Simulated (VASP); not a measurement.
# SrTiO3 (Pm-3m) in VASP: a series of runs

The runs below take SrTiO3 through single point, relaxation of cell and atoms, with PBEsol.

Program: VASP 6.6.1. These are calculated values, not measurements. Logs are shortened: lines on timing, memory, paths and dates and some standing lists are left out, and cuts for length are marked.

## 1. The cell of the first run

Symmetry: Pm-3m, No. 221, cubic system. The conventional cell has a = 3.891 Å, b = 3.891 Å, c = 3.891 Å, α = 90.00°, β = 90.00°, γ = 90.00°. Within 3.6 Å of Sr (site symmetry m-3m) lie 12 O at 2.75 Å and 8 Ti at 3.37 Å. Within 2.6 Å of Ti (site symmetry m-3m) lie 6 O at 1.95 Å. O (site symmetry 4/mmm) has 2 Ti at 1.95 Å within 2.6 Å.

## 2. Single point, PBEsol

The input, INCAR:

```
  ALGO = Normal
  EDIFF = 1E-6
  ENCUT = 600
  GGA = PS
  GGA_COMPAT = F
  ISIF = 2
  ISMEAR = 0
  LASPH = T
  LCHARG = F
  LREAL = F
  LWAVE = F
  NBANDS = 28
  NELM = 120
  PREC = Accurate
  SIGMA = 0.02
```

The input, KPOINTS:

```
k-points
0
Gamma
  8 8 8
```

The input, POSCAR:

```
SrTiO3
1.0
    3.8914188380      0.0000000000      0.0000000000
    0.0000000000      3.8914188380      0.0000000000
    0.0000000000      0.0000000000      3.8914188380
Sr Ti O
1 1 3
Direct
    0.0000000000      0.0000000000      0.0000000000
    0.5000000000      0.5000000000      0.5000000000
    0.5000000000      0.0000000000      0.5000000000
    0.5000000000      0.5000000000      0.0000000000
    0.0000000000      0.5000000000      0.5000000000
```

Potentials or basis: VASP PAW PBE potentials, release 64 (Sr_sv, Ti_sv, O).

Run with:

```bash
cat potpaw_PBE.64/Sr_sv/POTCAR potpaw_PBE.64/Ti_sv/POTCAR potpaw_PBE.64/O/POTCAR > POTCAR
mpirun -np 1 vasp_std > vasp.out
```

OUTCAR:

```text
EDIFF = 1E-6
   ENCUT = 600
   GGA = PS
   ISIF = 2
   ISMEAR = 0
   LASPH = T
   LREAL = F
   NELM = 120
   PREC = Accurate

 ion  position               nearest neighbor table
   1  0.000  0.000  0.000-   3 2.75   4 2.75   5 2.75   3 2.75   5 2.75   4 2.75   5 2.75   5 2.75
                             3 2.75   4 2.75   3 2.75   4 2.75   2 3.37   2 3.37   2 3.37   2 3.37
   2  0.500  0.500  0.500-   3 1.95   4 1.95   5 1.95   4 1.95   3 1.95   5 1.95   1 3.37   1 3.37
                             1 3.37   1 3.37   1 3.37   1 3.37   1 3.37   1 3.37
   3  0.500  0.000  0.500-   2 1.95   2 1.95   1 2.75   1 2.75   1 2.75   1 2.75
   4  0.500  0.500  0.000-   2 1.95   2 1.95   1 2.75   1 2.75   1 2.75   1 2.75
   5  0.000  0.500  0.500-   2 1.95   2 1.95   1 2.75   1 2.75   1 2.75   1 2.75

  LATTYP: Found a simple cubic cell.
 ALAT       =     3.8914188380

  Lattice vectors:

 A1 = (   3.8914188380,   0.0000000000,   0.0000000000)
 A2 = (   0.0000000000,   3.8914188380,   0.0000000000)
 A3 = (   0.0000000000,   0.0000000000,   3.8914188380)

Analysis of symmetry for initial positions (statically):
=====================================================================
 Subroutine PRICEL returns:
 Original cell was already a primitive cell.

 Routine SETGRP: Setting up the symmetry group for a
 simple cubic supercell.

 Subroutine GETGRP returns: Found 48 space group operations
 (whereof 48 operations were pure point group operations)
 out of a pool of 48 trial point group operations.

The static configuration has the point symmetry O_h .

Analysis of symmetry for dynamics (positions and initial velocities):
=====================================================================
 Subroutine PRICEL returns:
 Original cell was already a primitive cell.

 Routine SETGRP: Setting up the symmetry group for a
 simple cubic supercell.

 Subroutine GETGRP returns: Found 48 space group operations
 (whereof 48 operations were pure point group operations)
 out of a pool of 48 trial point group operations.

The dynamic configuration has the point symmetry O_h .

 Subroutine INISYM returns: Found 48 space group operations
 (whereof 48 operations are pure point group operations),
 and found     1 'primitive' translations

----------------------------------------------------------------------------------------

                                     Primitive cell

  volume of cell :      58.9283

  direct lattice vectors                    reciprocal lattice vectors
     3.891418838  0.000000000  0.000000000     0.256975679  0.000000000  0.000000000
     0.000000000  3.891418838  0.000000000     0.000000000  0.256975679  0.000000000
     0.000000000  0.000000000  3.891418838     0.000000000  0.000000000  0.256975679

  length of vectors
     3.891418838  3.891418838  3.891418838     0.256975679  0.256975679  0.256975679

  position of ions in fractional coordinates (direct lattice)
     0.000000000  0.000000000  0.000000000
     0.500000000  0.500000000  0.500000000
     0.500000000  0.000000000  0.500000000
     0.500000000  0.500000000  0.000000000
     0.000000000  0.500000000  0.500000000

  ion indices of the primitive-cell ions
   primitive index   ion index
                 1           1
                 2           2
                 3           3
                 4           4
                 5           5

----------------------------------------------------------------------------------------

 KPOINTS: k-points

Automatic generation of k-mesh.
 Grid dimensions read from file:
 generate k-points for:    8    8    8

 Generating k-lattice:

  Cartesian coordinates                     Fractional coordinates (reciprocal lattice)
     0.032121960  0.000000000  0.000000000     0.125000000  0.000000000  0.000000000
     0.000000000  0.032121960  0.000000000     0.000000000  0.125000000  0.000000000
     0.000000000  0.000000000  0.032121960     0.000000000  0.000000000  0.125000000

  Length of vectors
     0.032121960  0.032121960  0.032121960

  Shift w.r.t. Gamma in fractional coordinates (k-lattice)
     0.000000000  0.000000000  0.000000000

 Subroutine IBZKPT returns following result:
 ===========================================

 Found     35 irreducible k-points:

 Following reciprocal coordinates:
            Coordinates               Weight
  0.000000  0.000000  0.000000      1.000000
  0.125000  0.000000  0.000000      6.000000
  0.250000  0.000000  0.000000      6.000000
  0.375000  0.000000  0.000000      6.000000
  0.500000  0.000000  0.000000      3.000000
  0.125000  0.125000  0.000000     12.000000
[... 16 lines left out ...]
  0.375000  0.375000  0.125000     24.000000
  0.500000  0.375000  0.125000     24.000000
 [... further k-points ...]
   k-points           NKPTS =     35   k-points in BZ     NKDIM =     35   number of bands    NBANDS=     28
   number of dos      NEDOS =    301   number of ions     NIONS =      5
   total plane-waves  NPLWV =  32768
   dimension x,y,z NGX =    32 NGY =   32 NGZ =   32
   dimension x,y,z NGXF=    64 NGYF=   64 NGZF=   64
   ions per type =               1   1   3
   NGX,Y,Z   is equivalent  to a cutoff of  13.67, 13.67, 13.67 a.u.
   NGXF,Y,Z  is equivalent  to a cutoff of  27.34, 27.34, 27.34 a.u.
 SYSTEM =  unknown system
   PREC   = accura    normal or accurate (medium, high low for compatibility)
   ISTART =      0    job   : 0-new  1-cont  2-samecut
   ICHARG =      2    charge: 1-file 2-atom 10-const
   ISPIN  =      1    spin polarized calculation?
   LNONCOLLINEAR =      F non collinear calculations
   LSORBIT =      F    spin-orbit coupling
   LASPH  =      T    aspherical Exc in radial PAW
   ENCUT  =  600.0 eV  44.10 Ry    6.64 a.u.   7.77  7.77  7.77*2*pi/ulx,y,z
   NELM   =    120;   NELMIN=  2; NELMDL= -5     # of ELM steps
   EDIFF  = 0.1E-05   stopping-criterion for ELM
   LREAL  =      F    real-space projection
   EDIFFG = 0.1E-04   stopping-criterion for IOM
   NSW    =      0    number of steps for IOM
   IBRION =     -1    ionic relax: 0-MD 1-quasi-New 2-CG
   NFREE  =      0    steps in history (QN), initial steepest desc. (CG)
   ISIF   =      2    stress and relaxation
   ISYM   =      2    0-nonsym 1-usesym 2-fastsym
   POTIM  = 0.5000    time-step for ionic-motion
   TEBEG  =    0.0;   TEEND  =   0.0 temperature during run
   PSTRESS=    0.0 pullay stress
   NELECT =      40.0000    total number of electrons
   NUPDOWN=      -1.0000    fix difference up-down
   EMIN   =  10.00;   EMAX   =-10.00  energy-range for DOS
   EFERMI =   0.00;   METHOD = LEGACY
   ISMEAR =     0;   SIGMA  =   0.02  broadening in eV -4-tet -1-fermi 0-gaus
   EFERMI_NEDOS =   21; number of points for ismear=-14 and -15
   IALGO  =     38    algorithm
   IMIX   =      4    mixing-type and parameters
     AMIX     =   0.40;   BMIX     =  1.00
     AMIX_MAG =   1.60;   BMIX_MAG =  1.00
  volume/ion in A,a.u.               =      11.79        79.53
  Fermi-wavevector in a.u.,A,eV,Ry     =   1.438755  2.718853 28.164278  2.070016
  Thomas-Fermi vector in A             =   2.557687
   LORBIT       =      0    0 simple, 1 ext, 2 COOP (PROOUT), +10 PAW based schemes
   GGA     = PS    functional components
   LHFCALC =     F    Hartree Fock is set to
   AEXX    =    0.0000 exact exchange contribution
   IVDW    =     0    specifies the selected vdW correction
   LEPSILON=     F    determine dielectric tensor
   LRPA    =     F    only Hartree local field effects (RPA)
 non-spin polarized calculation
 Gauss-broadening in eV      SIGMA  =   0.02
  energy-cutoff  :      600.00
  volume of cell :       58.93
 maximum number of plane-waves:      1996
 NGX is ok and might be reduce to    32

 number of electron      39.9999983 magnetization

 Free energy of the ion-electron system (eV)
  ---------------------------------------------------
  ext. energy  EPLUGINS =         0.00000000
  ---------------------------------------------------
  free energy    TOTEN  =       -42.02157689 eV

  energy without entropy =      -42.02157689  energy(sigma->0) =      -42.02157689

 E-fermi :   4.2880     XC(G=0): -11.5953

 val. band max:        4.1102282611   @ k =   0.5000   0.5000   0.5000
 cond. band min:       5.9305022200   @ k =   0.0000   0.0000   0.0000
 fundamental gap:      1.8202739589
 Fermi energy:         4.2879739029

 k-point     1 :       0.0000    0.0000    0.0000
  band No.  band energies     occupation
      1     -52.0467      2.00000
      2     -28.5027      2.00000
      3     -28.4162      2.00000
      4     -28.4162      2.00000
      5     -28.4162      2.00000
      6     -13.2878      2.00000
[... 20 lines left out ...]
     27       9.3996      0.00000
     28      10.2226      0.00000

 k-point     2 :       0.1250    0.0000    0.0000
  band No.  band energies     occupation
      1     -52.0464      2.00000
      2     -28.5223      2.00000
      3     -28.4157      2.00000
      4     -28.4157      2.00000
      5     -28.4041      2.00000
      6     -13.2945      2.00000
[... 20 lines left out ...]
     27       9.6863      0.00000
     28      10.6026      0.00000

 k-point     3 :       0.2500    0.0000    0.0000
  band No.  band energies     occupation
      1     -52.0458      2.00000
      2     -28.5607      2.00000
      3     -28.4146      2.00000
      4     -28.4146      2.00000
      5     -28.3835      2.00000
      6     -13.3629      2.00000
[... 20 lines left out ...]
     27      10.3759      0.00000
     28      11.6328      0.00000

 k-point     4 :       0.3750    0.0000    0.0000
  band No.  band energies     occupation
      1     -52.0452      2.00000
      2     -28.5940      2.00000
      3     -28.4134      2.00000
      4     -28.4134      2.00000
      5     -28.3677      2.00000
      6     -13.4733      2.00000
[... 20 lines left out ...]
     27      11.1426      0.00000
     28      12.1703      0.00000

 k-point     5 :       0.5000    0.0000    0.0000
  band No.  band energies     occupation
      1     -52.0450      2.00000
      2     -28.6070      2.00000
      3     -28.4130      2.00000
      4     -28.4130      2.00000
      5     -28.3619      2.00000
      6     -13.5242      2.00000
[... 20 lines left out ...]
     27      11.4923      0.00000
     28      12.1115      0.00000

 k-point     6 :       0.1250    0.1250    0.0000
  band No.  band energies     occupation
      1     -52.0462      2.00000
      2     -28.5315      2.00000
      3     -28.4271      2.00000
      4     -28.4152      2.00000
      5     -28.3906      2.00000
      6     -13.2827      2.00000
[... 463 lines left out ...]
      5     -28.3878      2.00000
      6     -13.0966      2.00000
[... 20 lines left out ...]
     27      12.0101      0.00000
     28      12.3771      0.00000

 k-point    22 :       0.5000    0.2500    0.1250
  band No.  band energies     occupation
      1     -52.0439      2.00000
      2     -28.5585      2.00000
      3     -28.4515      2.00000
      4     -28.4228      2.00000
      5     -28.3960      2.00000
      6     -13.0994      2.00000
[... 20 lines left out ...]
     27      12.2314      0.00000
     28      12.5403      0.00000

 k-point    23 :       0.3750    0.3750    0.1250
  band No.  band energies     occupation
      1     -52.0436      2.00000
      2     -28.5270      2.00000
      3     -28.4792      2.00000
      4     -28.4241      2.00000
      5     -28.4094      2.00000
      6     -12.8666      2.00000
[... 20 lines left out ...]
     27      12.3090      0.00000
     28      12.7637      0.00000

 k-point    24 :       0.5000    0.3750    0.1250
  band No.  band energies     occupation
      1     -52.0433      2.00000
      2     -28.5198      2.00000
      3     -28.4788      2.00000
      4     -28.4266      2.00000
      5     -28.4217      2.00000
      6     -12.7750      2.00000
[... 20 lines left out ...]
     27      12.3615      0.00000
     28      12.8722      0.00000

 [... further k-points ...]

------------------------ aborting loop because EDIFF is reached ----------------------------------------

  FORCE on cell =-STRESS in cart. coord.  units (eV):
  Direction    XX          YY          ZZ          XY          YZ          ZX
  --------------------------------------------------------------------------------------
  -------------------------------------------------------------------------------------
  Total        0.1692602      0.1692602      0.1692602     -0.0000000     -0.0000000      0.0000000
  in kB        4.6019451      4.6019451      4.6019451     -0.0000000     -0.0000000      0.0000000
  external PRESSURE =       4.6019451 kB  Pullay stress =       0.0000000 kB

 VOLUME and BASIS-vectors are now :
 -----------------------------------------------------------------------------
  energy-cutoff  :      600.00
  volume of cell :       58.93
      direct lattice vectors                 reciprocal lattice vectors
     3.891418838  0.000000000  0.000000000     0.256975679  0.000000000  0.000000000
     0.000000000  3.891418838  0.000000000     0.000000000  0.256975679  0.000000000
     0.000000000  0.000000000  3.891418838     0.000000000  0.000000000  0.256975679

 POSITION                                       TOTAL-FORCE (eV/Angst)
 -----------------------------------------------------------------------------------
      0.00000      0.00000      0.00000         0.000000      0.000000      0.000000
      1.94571      1.94571      1.94571         0.000000      0.000000      0.000000
      1.94571      0.00000      1.94571         0.000000      0.000000      0.000000
      1.94571      1.94571      0.00000         0.000000      0.000000      0.000000
      0.00000      1.94571      1.94571         0.000000      0.000000      0.000000
 -----------------------------------------------------------------------------------
    total drift:                                0.000000     -0.000000     -0.000000

  FREE ENERGIE OF THE ION-ELECTRON SYSTEM (eV)
  ---------------------------------------------------
  free  energy   TOTEN  =       -42.0215768871 eV

  energy  without entropy=      -42.0215768871  energy(sigma->0) =      -42.02157689
```

Run time: 43 s. Hardware: 1 thread of Intel Xeon (Emerald Rapids), shared host; peak memory 0.22 GiB.

Results:

| Quantity | Value |
| --- | --- |
| Free energy | -42.0216 eV |
| Pressure | 0.5 GPa |
| Band gap on the k mesh | 1.82 eV (least direct gap 2.17 eV) |

Levels at points of the mesh, in eV from the valence-band top:
```csv
k point,band 17,band 18,band 19,band 20,band 21,band 22,band 23,band 24
"(0.00, 0.00, 0.00)",-1.20,-0.35,-0.35,-0.35,1.82,1.82,1.82,4.41
"(0.50, 0.00, 0.00)",-2.42,-2.07,-0.74,-0.74,2.00,3.83,3.83,4.43
"(0.50, 0.50, 0.00)",-1.74,-1.60,-1.60,-0.10,3.84,3.84,4.29,5.41
"(0.50, 0.50, 0.50)",-3.81,0.00,0.00,0.00,4.53,4.53,4.53,6.90
```

Caveat: the PAW data sets were made with another functional, which shifts forces and pressure a little. A k mesh can miss the band edges.

## 3. Relaxation of cell and atoms, PBEsol

This run uses another cell than the first one, of 11.98 Å³/atom.

The input, INCAR:

```
  ALGO = Normal
  EDIFF = 1E-7
  EDIFFG = -0.002
  ENCUT = 600
  GGA = PS
  GGA_COMPAT = F
  IBRION = 2
  ISIF = 3
  ISMEAR = 0
  LASPH = T
  LCHARG = F
  LREAL = F
  LWAVE = F
  NELM = 120
  NELMIN = 4
  NSW = 100
  PREC = Accurate
  SIGMA = 0.02
```

KPOINTS is that of step 2.

POSCAR, as its differences from that of step 2:

```diff
@@ -2,5 +2,5 @@
 1.0
-    3.8914188380      0.0000000000      0.0000000000
-    0.0000000000      3.8914188380      0.0000000000
-    0.0000000000      0.0000000000      3.8914188380
+    3.9127013100      0.0000000000      0.0000000000
+    0.0000000000      3.9127013100      0.0000000000
+    0.0000000000      0.0000000000      3.9127013100
 Sr Ti O
```

Potentials or basis: VASP PAW PBE potentials, release 64 (Sr_sv, Ti_sv, O).

Run with:

```bash
cat potpaw_PBE.64/Sr_sv/POTCAR potpaw_PBE.64/Ti_sv/POTCAR potpaw_PBE.64/O/POTCAR > POTCAR
mpirun -np 1 vasp_std > vasp.out
```

Wall time 1.9 min (1 thread of Intel Xeon (Emerald Rapids), shared host); peak memory 0.23 GiB.

It converged, with:

```
Free energy                           : -42.0241 eV
Relaxed volume                        : 11.82 Å³/atom
Relaxed cell                          : a = 3.895 Å, b = 3.895 Å, c = 3.895 Å, α = 90.00°, β = 90.00°, γ = 90.00°
Space group after relaxing (to 0.1 Å) : Pm-3m (No. 221)
Energy gained by relaxing             : 1.3 meV/atom
Ionic steps                           : 3
Pressure after relaxing               : 0.0 GPa
Band gap on the k mesh                : 1.82 eV (least direct gap 2.17 eV)
```

Step by step:
| step | energy change (eV) | largest force (eV/Å) | pressure (GPa) | volume (Å³) |
| --- | --- | --- | --- | --- |
| 1 | 0.0000 | 0.0000 | -2.49 | 59.90 |
| 2 | -0.0005 | 0.0000 | 2.51 | 58.30 |
| 3 | -0.0065 | 0.0000 | -0.01 | 59.08 |

Final structure:
```
Sr Ti O
1.0
     3.89467    0.00000    0.00000
     0.00000    3.89467    0.00000
     0.00000    0.00000    3.89467
Sr Ti O
1 1 3
Direct
  0.00000 0.00000 0.00000
  0.50000 0.50000 0.50000
  0.50000 0.00000 0.50000
  0.50000 0.50000 0.00000
  0.00000 0.50000 0.50000
```

Levels at points of the mesh, in eV from the valence-band top:
```csv
k point,band 17,band 18,band 19,band 20,band 21,band 22,band 23,band 24
"(0.00, 0.00, 0.00)",-1.20,-0.35,-0.35,-0.35,1.82,1.82,1.82,4.39
"(0.50, 0.00, 0.00)",-2.41,-2.06,-0.74,-0.74,2.00,3.82,3.82,4.41
"(0.50, 0.50, 0.00)",-1.74,-1.60,-1.60,-0.10,3.83,3.83,4.28,5.38
"(0.50, 0.50, 0.50)",-3.80,0.00,0.00,0.00,4.52,4.52,4.52,6.90
```

Caveat: the PAW data sets were made with another functional, which shifts forces and pressure a little. A k mesh can miss the band edges.
